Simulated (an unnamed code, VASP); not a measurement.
# One calculation of Ge, two programs

INCAR

```
PREC     = Accurate       # precision mode
ENCUT    = 520            # plane-wave cutoff, eV
EDIFF    = 1E-7           # SCF threshold, eV
ISMEAR   = 0              # smearing method
SIGMA    = 0.1            # smearing width, eV
LREAL    = False          # projectors in reciprocal space
LASPH    = True           # aspherical terms in the spheres
NELM     = 80             # most SCF steps
ALGO     = Normal         # electronic algorithm
ISIF     = 2              # what is computed and relaxed
LWAVE    = False          # write WAVECAR
LCHARG   = False          # write CHGCAR
LDIPOL   = True         
IDIPOL   = 3            
DIPOL    = 0.5 0.5 0.500
GGA      = PE             # functional
IVDW     = 12             # dispersion correction
NBANDS   = 21             # bands
```

Contents of KPOINTS:

```
Automatic mesh
0
Gamma
  12 12 1
```

POSCAR

```
Ge
1.0
    4.1590000000      0.0000000000      0.0000000000
   -2.0795000000      3.6017996543      0.0000000000
    0.0000000000      0.0000000000     28.0000000000
Ge
2
Direct
    0.3333333333      0.6666666667      0.5078571429
    0.6666666667      0.3333333333      0.4921428571
```

Input for the unnamed code:

```yaml
crystal:
  lattice:
    - [4.159, 0.0, 0.0]
    - [-2.0795, 3.6017996543, 0.0]
    - [0.0, 0.0, 28.0]
  atoms:
    - { symbol: Ge, position: [0.3333333333, 0.6666666667, 0.5078571429] }
    - { symbol: Ge, position: [0.6666666667, 0.3333333333, 0.4921428571] }
  periodic: [true, true, false]
basis:
  ecutwfc: 420
kpoints:
  mp_grid: { grid: [12, 12, 1] }
hamiltonian:
  xc: pbe
  pseudopotentials: { kind: paw, paw: { folder: soft_1 } }
  dispersion: d3bj
scf:
  occupations: { method: gaussian, width: 0.1 }
output:
  forces: true
  stress: true
  eigenvalues: true
```

Alike in both runs: task single point; functional PBE; dispersion D3(BJ); k mesh 12 × 12 × 1; occupations gaussian, width 0.1 eV; no spin polarisation.

|  | VASP | unnamed code |
| --- | --- | --- |
| version | VASP 6.6.1 | unnamed code |
| potentials or method | VASP PAW PBE potentials, release 64 (Ge_d) | scalar-relativistic, plane waves, PAW |
| plane-wave cutoff (eV) | 520 | 420 |
| valence electrons in the cell | 28 | 28 |

```tsv
	VASP	unnamed code	unnamed code less VASP
gap on the k mesh at the Fermi level (eV)	none	none	-
rms of the force components (eV/Å)	0.285	0.285	+0.0005
```

Atom by atom the forces differ by 0.000 eV/Å (rms over components). A gap of «none» marks a metal or a gap that the smearing closes.

Time and hardware:

|  | unnamed code | VASP |
| --- | --- | --- |
| wall time | 15 s | not given |
| run on | 1 thread | 1 core |
| processor | Arm Neoverse N1 | Intel Xeon 8259CL |
| launch command | `dft run input.yaml --threads 1 --pin off --max-ram 3072MiB --backend cpu --events-out ev --progress --plain --runs-dir out` | `mpirun -np 1 vasp_std > vasp.out` |

Each time is that of a single run on a host shared with other jobs, which can slow it. A time includes anything else that the run computed. The unnamed code was a development build.
